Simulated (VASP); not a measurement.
# MgSe (km) (F-43m) in VASP: single point with PBEsol

Aim: the single point of MgSe (km) with PBEsol.

Everything below comes from runs of VASP 6.6.1. Logs are shortened: lines on timing, memory, paths and dates and some standing lists are left out, and cuts for length are marked.

**1. The cell of the first run**

It takes space group F-43m (No. 216, cubic). The conventional cell has a = 5.937 Å, b = 5.937 Å, c = 5.937 Å, α = 90.00°, β = 90.00°, γ = 90.00°. Within 3.4 Å of Mg (site symmetry -43m) lie 4 Se at 2.57 Å. Se (site symmetry -43m) has 4 Mg at 2.57 Å within 3.4 Å.

**2. Single point, PBEsol**

INCAR

```
PREC     = Accurate       # precision mode
ENCUT    = 600            # plane-wave cutoff, eV
EDIFF    = 1E-6           # SCF threshold, eV
ISMEAR   = 0              # smearing method
SIGMA    = 0.02           # smearing width, eV
LREAL    = F              # projectors in reciprocal space
LASPH    = T              # aspherical terms in the spheres
NELM     = 120            # most SCF steps
ALGO     = Normal         # electronic algorithm
ISIF     = 2              # what is computed and relaxed
LWAVE    = F              # write WAVECAR
LCHARG   = F              # write CHGCAR
GGA      = PS             # functional
NBANDS   = 11             # bands
GGA_COMPAT= F
```

KPOINTS

```
Automatic mesh
0
Gamma
  4 4 4
```

POSCAR

```
MgSe
1.0
    0.0000000000      2.9684194716      2.9684194716
    2.9684194716      0.0000000000      2.9684194716
    2.9684194716      2.9684194716      0.0000000000
Mg Se
1 1
Direct
    0.0000000000      0.0000000000      0.0000000000
    0.2500000000      0.2500000000      0.2500000000
```

Potentials or basis: VASP PAW PBE potentials, release 64 (Mg, Se).

Launch:

```
cat potpaw_PBE.64/Mg/POTCAR potpaw_PBE.64/Se/POTCAR > POTCAR
mpirun -np 1 vasp_std > vasp.out
```

OUTCAR:

```text
PREC = Accurate
   ENCUT = 600
   EDIFF = 1E-6
   ISMEAR = 0
   LREAL = F
   LASPH = T
   NELM = 120
   ISIF = 2
   GGA = PS

 ion  position               nearest neighbor table
   1  0.000  0.000  0.000-   2 2.57   2 2.57   2 2.57   2 2.57
   2  0.250  0.250  0.250-   1 2.57   1 2.57   1 2.57   1 2.57

  LATTYP: Found a face centered cubic cell.
 ALAT       =     5.9368389432

  Lattice vectors:

 A1 = (   0.0000000000,   2.9684194716,   2.9684194716)
 A2 = (   2.9684194716,   0.0000000000,   2.9684194716)
 A3 = (   2.9684194716,   2.9684194716,   0.0000000000)

Analysis of symmetry for initial positions (statically):
=====================================================================
 Subroutine PRICEL returns:
 Original cell was already a primitive cell.

 Routine SETGRP: Setting up the symmetry group for a
 face centered cubic supercell.

 Subroutine GETGRP returns: Found 24 space group operations
 (whereof 24 operations were pure point group operations)
 out of a pool of 48 trial point group operations.

The static configuration has the point symmetry T_d .

Analysis of symmetry for dynamics (positions and initial velocities):
=====================================================================
 Subroutine PRICEL returns:
 Original cell was already a primitive cell.

 Routine SETGRP: Setting up the symmetry group for a
 face centered cubic supercell.

 Subroutine GETGRP returns: Found 24 space group operations
 (whereof 24 operations were pure point group operations)
 out of a pool of 48 trial point group operations.

The dynamic configuration has the point symmetry T_d .

 Subroutine INISYM returns: Found 24 space group operations
 (whereof 24 operations are pure point group operations),
 and found     1 'primitive' translations

----------------------------------------------------------------------------------------

                                     Primitive cell

  volume of cell :      52.3125

  direct lattice vectors                    reciprocal lattice vectors
     0.000000000  2.968419472  2.968419472    -0.168439806  0.168439806  0.168439806
     2.968419472  0.000000000  2.968419472     0.168439806 -0.168439806  0.168439806
     2.968419472  2.968419472  0.000000000     0.168439806  0.168439806 -0.168439806

  length of vectors
     4.197979076  4.197979076  4.197979076     0.291746302  0.291746302  0.291746302

  position of ions in fractional coordinates (direct lattice)
     0.000000000  0.000000000  0.000000000
     0.250000000  0.250000000  0.250000000

  ion indices of the primitive-cell ions
   primitive index   ion index
                 1           1
                 2           2

----------------------------------------------------------------------------------------

 KPOINTS: Automatic mesh

Automatic generation of k-mesh.
 Grid dimensions read from file:
 generate k-points for:    4    4    4

 Generating k-lattice:

  Cartesian coordinates                     Fractional coordinates (reciprocal lattice)
    -0.042109952  0.042109952  0.042109952     0.250000000  0.000000000  0.000000000
     0.042109952 -0.042109952  0.042109952     0.000000000  0.250000000  0.000000000
     0.042109952  0.042109952 -0.042109952     0.000000000  0.000000000  0.250000000

  Length of vectors
     0.072936576  0.072936576  0.072936576

  Shift w.r.t. Gamma in fractional coordinates (k-lattice)
     0.000000000  0.000000000  0.000000000

 Subroutine IBZKPT returns following result:
 ===========================================

 Found      8 irreducible k-points:

 Following reciprocal coordinates:
            Coordinates               Weight
  0.000000  0.000000  0.000000      1.000000
  0.250000  0.000000  0.000000      8.000000
  0.500000  0.000000  0.000000      4.000000
  0.250000  0.250000  0.000000      6.000000
  0.500000  0.250000  0.000000     24.000000
 -0.250000  0.250000  0.000000     12.000000
  0.500000  0.500000  0.000000      3.000000
 -0.250000  0.500000  0.250000      6.000000
   k-points           NKPTS =      8   k-points in BZ     NKDIM =      8   number of bands    NBANDS=     11
   number of dos      NEDOS =    301   number of ions     NIONS =      2
   total plane-waves  NPLWV =  46656
   dimension x,y,z NGX =    36 NGY =   36 NGZ =   36
   dimension x,y,z NGXF=    72 NGYF=   72 NGZF=   72
   ions per type =               1   1
   NGX,Y,Z   is equivalent  to a cutoff of  14.26, 14.26, 14.26 a.u.
   NGXF,Y,Z  is equivalent  to a cutoff of  28.51, 28.51, 28.51 a.u.
 SYSTEM =  unknown system
   PREC   = accura    normal or accurate (medium, high low for compatibility)
   ISTART =      0    job   : 0-new  1-cont  2-samecut
   ICHARG =      2    charge: 1-file 2-atom 10-const
   ISPIN  =      1    spin polarized calculation?
   LNONCOLLINEAR =      F non collinear calculations
   LSORBIT =      F    spin-orbit coupling
   LASPH  =      T    aspherical Exc in radial PAW
   ENCUT  =  600.0 eV  44.10 Ry    6.64 a.u.   8.38  8.38  8.38*2*pi/ulx,y,z
   NELM   =    120;   NELMIN=  2; NELMDL= -5     # of ELM steps
   EDIFF  = 0.1E-05   stopping-criterion for ELM
   LREAL  =      F    real-space projection
   EDIFFG = 0.1E-04   stopping-criterion for IOM
   NSW    =      0    number of steps for IOM
   IBRION =     -1    ionic relax: 0-MD 1-quasi-New 2-CG
   NFREE  =      0    steps in history (QN), initial steepest desc. (CG)
   ISIF   =      2    stress and relaxation
   ISYM   =      2    0-nonsym 1-usesym 2-fastsym
   POTIM  = 0.5000    time-step for ionic-motion
   TEBEG  =    0.0;   TEEND  =   0.0 temperature during run
   PSTRESS=    0.0 pullay stress
   NELECT =       8.0000    total number of electrons
   NUPDOWN=      -1.0000    fix difference up-down
   EMIN   =  10.00;   EMAX   =-10.00  energy-range for DOS
   EFERMI =   0.00;   METHOD = LEGACY
   ISMEAR =     0;   SIGMA  =   0.02  broadening in eV -4-tet -1-fermi 0-gaus
   EFERMI_NEDOS =   21; number of points for ismear=-14 and -15
   IALGO  =     38    algorithm
   IMIX   =      4    mixing-type and parameters
     AMIX     =   0.40;   BMIX     =  1.00
     AMIX_MAG =   1.60;   BMIX_MAG =  1.00
  volume/ion in A,a.u.               =      26.16       176.51
  Fermi-wavevector in a.u.,A,eV,Ry     =   0.875460  1.654379 10.427912  0.766430
  Thomas-Fermi vector in A             =   1.995134
   LORBIT       =      0    0 simple, 1 ext, 2 COOP (PROOUT), +10 PAW based schemes
   GGA     = PS    functional components
   LHFCALC =     F    Hartree Fock is set to
   AEXX    =    0.0000 exact exchange contribution
   IVDW    =     0    specifies the selected vdW correction
   LEPSILON=     F    determine dielectric tensor
   LRPA    =     F    only Hartree local field effects (RPA)
 non-spin polarized calculation
 Gauss-broadening in eV      SIGMA  =   0.02
  energy-cutoff  :      600.00
  volume of cell :       52.31
 maximum number of plane-waves:      1807
 NGX is ok and might be reduce to    36
   NGX = 17   NGY = 17   NGZ = 17

 number of electron       8.0000000 magnetization

 Free energy of the ion-electron system (eV)
  ---------------------------------------------------
  ext. energy  EPLUGINS =         0.00000000
  ---------------------------------------------------
  free energy    TOTEN  =        -7.98258667 eV

  energy without entropy =       -7.98258667  energy(sigma->0) =       -7.98258667

 E-fermi :   0.7517     XC(G=0):  -8.3667

 val. band max:        0.6267180459   @ k =   0.0000   0.0000   0.0000
 cond. band min:       3.1416767926   @ k =   0.0000   0.0000   0.0000
 fundamental gap:      2.5149587467
 Fermi energy:         0.7516624473

 k-point     1 :       0.0000    0.0000    0.0000
  band No.  band energies     occupation
      1     -11.0109      2.00000
      2       0.6267      2.00000
      3       0.6267      2.00000
      4       0.6267      2.00000
      5       3.1417      0.00000
      6       7.6845      0.00000
      7       7.6845      0.00000
      8       7.6845      0.00000
      9      10.8754      0.00000
     10      10.8754      0.00000
     11      12.1868      0.00000

 k-point     2 :       0.2500    0.0000    0.0000
  band No.  band energies     occupation
      1     -10.7459      2.00000
      2      -1.3915      2.00000
      3       0.4281      2.00000
      4       0.4281      2.00000
      5       4.7081      0.00000
      6       7.7135      0.00000
      7       7.9364      0.00000
      8       7.9364      0.00000
      9      10.2893      0.00000
     10      10.2893      0.00000
     11      11.3409      0.00000

 k-point     3 :       0.5000    0.0000    0.0000
  band No.  band energies     occupation
      1     -10.4414      2.00000
      2      -2.6417      2.00000
      3       0.2555      2.00000
      4       0.2555      2.00000
      5       4.7619      0.00000
      6       7.4776      0.00000
      7       7.4776      0.00000
      8       8.6491      0.00000
      9      12.0849      0.00000
     10      13.3968      0.00000
     11      13.3968      0.00000

 k-point     4 :       0.2500    0.2500    0.0000
  band No.  band energies     occupation
      1     -10.6584      2.00000
      2      -1.3010      2.00000
      3      -0.0044      2.00000
      4      -0.0044      2.00000
      5       5.1057      0.00000
      6       6.2169      0.00000
      7       8.2827      0.00000
      8       9.2726      0.00000
      9       9.2726      0.00000
     10      11.8832      0.00000
     11      14.7324      0.00000

 k-point     5 :       0.5000    0.2500    0.0000
  band No.  band energies     occupation
      1     -10.3531      2.00000
      2      -2.1852      2.00000
      3      -0.8094      2.00000
      4      -0.1611      2.00000
      5       5.1246      0.00000
      6       6.9388      0.00000
      7       8.3098      0.00000
      8       9.1468      0.00000
      9      11.2818      0.00000
     10      13.3007      0.00000
     11      14.3124      0.00000

 k-point     6 :      -0.2500    0.2500    0.0000
  band No.  band energies     occupation
      1     -10.4541      2.00000
      2      -1.9659      2.00000
      3      -0.8860      2.00000
      4       0.2326      2.00000
      5       6.0733      0.00000
      6       6.8635      0.00000
      7       7.9352      0.00000
      8       8.5272      0.00000
      9       9.8280      0.00000
     10      12.4665      0.00000
     11      13.8630      0.00000

 k-point     7 :       0.5000    0.5000    0.0000
  band No.  band energies     occupation
      1     -10.2558      2.00000
      2      -2.3560      2.00000
      3      -0.5027      2.00000
      4      -0.5027      2.00000
      5       3.8996      0.00000
      6       5.4347      0.00000
      7      11.2627      0.00000
      8      11.8222      0.00000
      9      11.8222      0.00000
     10      14.2096      0.00000
     11      14.2096      0.00000

 k-point     8 :      -0.2500    0.5000    0.2500
  band No.  band energies     occupation
      1     -10.2495      2.00000
      2      -1.8815      2.00000
      3      -1.2986      2.00000
      4      -0.8096      2.00000
      5       5.6952      0.00000
      6       7.7535      0.00000
      7       8.0719      0.00000
      8       8.2182      0.00000
      9      12.0734      0.00000
     10      13.3621      0.00000
     11      14.1423      0.00000

------------------------ aborting loop because EDIFF is reached ----------------------------------------

  FORCE on cell =-STRESS in cart. coord.  units (eV):
  Direction    XX          YY          ZZ          XY          YZ          ZX
  --------------------------------------------------------------------------------------
  -------------------------------------------------------------------------------------
  Total        0.0394624      0.0394624      0.0394624      0.0000000     -0.0000000     -0.0000000
  in kB        1.2086145      1.2086145      1.2086145      0.0000000     -0.0000000     -0.0000000
  external PRESSURE =       1.2086145 kB  Pullay stress =       0.0000000 kB

 VOLUME and BASIS-vectors are now :
 -----------------------------------------------------------------------------
  energy-cutoff  :      600.00
  volume of cell :       52.31
      direct lattice vectors                 reciprocal lattice vectors
     0.000000000  2.968419472  2.968419472    -0.168439806  0.168439806  0.168439806
     2.968419472  0.000000000  2.968419472     0.168439806 -0.168439806  0.168439806
     2.968419472  2.968419472  0.000000000     0.168439806  0.168439806 -0.168439806

 POSITION                                       TOTAL-FORCE (eV/Angst)
 -----------------------------------------------------------------------------------
      0.00000      0.00000      0.00000         0.000000     -0.000000      0.000000
      1.48421      1.48421      1.48421        -0.000000      0.000000     -0.000000
 -----------------------------------------------------------------------------------
    total drift:                                0.000000      0.000000      0.000000

  FREE ENERGIE OF THE ION-ELECTRON SYSTEM (eV)
  ---------------------------------------------------
  free  energy   TOTEN  =        -7.9825866665 eV

  energy  without entropy=       -7.9825866665  energy(sigma->0) =       -7.98258667
```

It used 13 s of CPU time on 1 thread of AMD EPYC 7R13 Processor (Zen 3) (shared host).

What came out:

```yaml
Free_energy: -7.9826 eV
Pressure: 0.1 GPa
Band_gap_on_the_k_mesh: 2.52 eV, direct
```

Levels at points of the mesh, in eV from the valence-band top:
```csv
k point,band 1,band 2,band 3,band 4,band 5,band 6,band 7,band 8,band 9
"(0.00, 0.00, 0.00)",-11.64,0.00,0.00,0.00,2.52,7.06,7.06,7.06,10.25
"(0.50, 0.00, 0.00)",-11.07,-3.27,-0.37,-0.37,4.14,6.85,6.85,8.02,11.46
"(0.50, 0.50, 0.00)",-10.88,-2.98,-1.13,-1.13,3.27,4.81,10.64,11.20,11.20
```

Caveat: the k points lie up to 0.46 Å⁻¹ apart; the PAW data sets were made with another functional, which shifts forces and pressure a little. A hybrid or GW would open this gap; PBEsol tends to underestimate it.
